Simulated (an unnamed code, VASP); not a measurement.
# One calculation of Ga, two programs

```
Ga
1.0
     2.93582   -1.86321    0.00000
     2.93582    1.86321    0.00000
    -2.13543    0.00000    4.07308
Ga
2
Direct
  0.06400 0.06400 0.15300
  0.93600 0.93600 0.84700
```

Alike in both runs: task relaxation of cell and atoms; functional PBE; k mesh 6 × 6 × 4; occupations gaussian, width 0.1 eV; no spin polarisation.

|  | VASP | unnamed code |
| --- | --- | --- |
| version | VASP 6.6.1 | unnamed code |
| potentials or method | VASP PAW PBE potentials, release 64 (Ga_d), cutoff 600 eV | scalar-relativistic, plane waves, PAW |
| valence electrons in the cell | 26 | 26 |

The unnamed code gave:

```
gap on the k mesh at the Fermi level, each at its own relaxed structure (eV) : none
relaxed volume (Å³/atom)                                                     : 19.92
relaxed cell length with the largest relative difference (Å)                 : 4.887
```

Question: Which values does VASP return?

Answer: gap on the k mesh at the Fermi level, each at its own relaxed structure (eV): none; relaxed volume (Å³/atom): 18.77; relaxed cell length with the largest relative difference (Å): 6.179.

A gap of «none» marks a metal or a gap that the smearing closes. One of these differences is far larger than is usual between the two programs; its cause wasn't traced.

The k mesh is coarse, so the values compare programs but aren't converged. Noted on VASP's run: the volume moved by over 15 %.
